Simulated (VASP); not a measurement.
A run of VASP 6.6.1 is set up as follows.

File INCAR:

```
SYSTEM = P
PREC = Accurate ; ENCUT = 520
EDIFF = 1E-6 ; ISMEAR = 0
SIGMA = 0.15 ; LREAL = .False.
LASPH = .True. ; NELM = 80
ALGO = Normal ; ISIF = 2
LWAVE = .False. ; LCHARG = .False.
GGA = PS ; NBANDS = 30
```

Contents of KPOINTS:

```
Automatic mesh
0
Gamma
  10 10 10
  0 0 0
```

File POSCAR:

```
P
1.0
   -3.3830200862      0.0000000000     -3.7178882716
   -3.3830200862      0.0000000000      3.7178882716
    0.0000000000      5.0303300746      0.0000000000
P
8
Direct
    0.4733454450      0.5266545550      0.7500000000
    0.4733454450      0.0266545550      0.2500000000
    0.9733454450      0.0266545550      0.7500000000
    0.9733454450      0.5266545550      0.2500000000
    0.0266545550      0.4733454450      0.7500000000
    0.0266545550      0.9733454450      0.2500000000
    0.5266545550      0.9733454450      0.7500000000
    0.5266545550      0.4733454450      0.2500000000
```

Potentials or basis: VASP PAW PBE potentials, release 64 (P).

Launch:

```sh
$ cat potpaw_PBE.64/P/POTCAR > POTCAR
$ mpirun -np 1 vasp_std > vasp.out
```

Question: Predict the band gap on the k mesh.

Answer: Zero (bands 20 and 21 overlap by 1.20 eV).

Question: Predict the pressure.

Answer: -0.8 GPa.

Stress tensor (GPa, compression positive):
```
 0.03  0.00  0.00
 0.00 -1.56  0.00
 0.00  0.00 -0.76
```

Caveat: the PAW data sets were made with another functional, which shifts forces and pressure a little.

Run time: the PBEsol single point behind this (8 atoms in its input) took 13 min on one MPI rank of AMD EPYC (Zen 3). The host was shared with other jobs, which can slow a run.
